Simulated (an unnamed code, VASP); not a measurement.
## Two plane-wave programs on Fe

Contents of INCAR:

```
SYSTEM = Fe
  ALGO = Normal
  EDIFF = 1E-8
  ENCUT = 510
  GGA = PE
  GGA_COMPAT = .FALSE.
  ISIF = 2
  ISMEAR = -1
  LASPH = .TRUE.
  LCHARG = .FALSE.
  LEFG = .TRUE.
  LREAL = .FALSE.
  LWAVE = .FALSE.
  NBANDS = 23
  NELM = 120
  PREC = Accurate
  SIGMA = 0.08
```

Contents of KPOINTS:

```
k-points
0
G
  17 17 10
  0 0 0
```

Contents of POSCAR:

```
Fe
1.0
    2.4341575853      0.0000000000      0.0000000000
   -1.2170787927      2.1080423057      0.0000000000
    0.0000000000      0.0000000000      3.7650957806
Fe
2
Direct
    0.3333333333      0.6666666667      0.2500000000
    0.6666666667      0.3333333333      0.7500000000
```

Input for the unnamed code:

```yaml
crystal:
  lattice:
    - [2.4341575853, 0.0, 0.0]
    - [-1.2170787927, 2.1080423057, 0.0]
    - [0.0, 0.0, 3.7650957806]
  atoms:
    - { symbol: Fe, position: [0.3333333333, 0.6666666667, 0.25] }
    - { symbol: Fe, position: [0.6666666667, 0.3333333333, 0.75] }
kpoints:
  mp_grid: { grid: [17, 17, 10] }
scf:
  occupations: { method: fermi_dirac, width: 0.08 }
hamiltonian:
  xc: pbe
  pseudopotentials: { kind: paw }
output:
  forces: true
  stress: true
  eigenvalues: true
  efg: { contact_densities: true }
```

Change from the starting cell: zz strain of -2 %, PAW files.

Alike in both runs: task electric field gradients; functional PBE; k mesh 17 × 17 × 10; occupations fermi-dirac, width 0.08 eV; no spin polarisation.

```csv
,VASP,unnamed code
version,VASP 6.6.1,unnamed code
potentials or method,"VASP PAW PBE potentials, release 64 (Fe_sv)","PAW with the unnamed code's default frozen-core files, scalar-relativistic"
plane-wave cutoff (eV),510,420
valence electrons in the cell,32,32
```

The unnamed code gave:

* size of Vzz on the site where it differs most (V/Å²): 6.9

Task: Which values does VASP return?

Result: Size of Vzz on the site where it differs most (V/Å²): 8.7.

Run times:

|  | unnamed code | VASP |
| --- | --- | --- |
| wall time | 5.9 s | not given |
| run on | 1 thread | 1 core |
| processor | Intel Xeon Platinum 8488C (Sapphire Rapids) | Intel Xeon Platinum 8259CL (Skylake/Cascade Lake) |
| launch command | `dft run input.yaml --threads 1 --pin off --max-ram 3072MiB --backend cpu --events-out ev --progress --plain --runs-dir out` | `mpirun -np 1 vasp_std > vasp.out` |

Each run was timed once on a shared host, so it is rough. A run may also have computed things that aren't shown. The unnamed code was a development build.
